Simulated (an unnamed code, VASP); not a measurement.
# One calculation of Hg, two programs

File INCAR:

```
PREC = Accurate
ENCUT = 520
EDIFF = 1E-6
ISMEAR = -1
SIGMA = 0.1
LREAL = F
LASPH = T
NELM = 60
ALGO = Normal
ISIF = 2
LWAVE = F
LCHARG = F
NBANDS = 25
```

Contents of KPOINTS:

```
Automatic mesh
0
Gamma
  9 9 14
```

The input POSCAR:

```
Hg
1.0
    4.9518255115      0.0000000000      0.0000000000
   -2.4759127557      4.2884066881      0.0000000000
    0.0000000000      0.0000000000      2.8217330111
Hg
3
Direct
    0.0000000000      0.0000000000      0.0000000000
    0.3333333333      0.6666666667      0.5000000000
    0.6666666667      0.3333333333      0.5000000000
```

Input for the unnamed code:

```yaml
crystal:
  lattice:
    - [4.9518255115, 0.0, 0.0]
    - [-2.4759127557, 4.2884066881, 0.0]
    - [0.0, 0.0, 2.8217330111]
  atoms:
    - { symbol: Hg, position: [0.0, 0.0, 0.0] }
    - { symbol: Hg, position: [0.3333333333, 0.6666666667, 0.5] }
    - { symbol: Hg, position: [0.6666666667, 0.3333333333, 0.5] }
hamiltonian:
  xc: lda
  pseudopotentials:
    kind: paw
    paw:
      Hg: "pseudopotentials/Hg.paw"
basis:
  ecutwfc: 420
  fft_grid_basis: typed
kpoints:
  mp_grid: { grid: [9, 9, 14], shift: [0, 0, 0] }
magnetization:
  spin_polarized: false
scf:
  occupations: { method: fermi_dirac, width: 0.1 }
output:
  stress: true
  write_density: true
  write_potential: true
  elf: true
  volumetric_format: npy
```

Alike in both runs: task single point; functional LDA; k mesh 9 × 9 × 14; occupations fermi-dirac, width 0.1 eV; no spin polarisation.

|  | VASP | unnamed code |
| --- | --- | --- |
| version | VASP 6.6.1 | unnamed code |
| potentials or method | VASP PAW LDA potentials, release 64 (Hg) | plane waves (420 eV) with PAW, scalar-relativistic |
| plane-wave cutoff (eV) | 520 | 420 |
| valence electrons in the cell | 36 | 60 |

The unnamed code gave:

```
pressure (GPa)                                                : 9.7
traceless stress, the component that is largest in VASP (GPa) : 0.45
```

Task: What did VASP give for the same quantities?

Result: Pressure (GPa): 11.0; traceless stress, the component that is largest in VASP (GPa): 0.70.

The unnamed code warns that its potentials were made for another functional, while VASP's fit it. LDA's correlation is that of Perdew and Zunger in VASP and of Perdew and Wang (1992) in the unnamed code. VASP's potentials hold 36 valence electrons a cell and the unnamed code's 60, so a difference there can come from the potentials and not from the codes.

Spin-orbit coupling is off throughout.
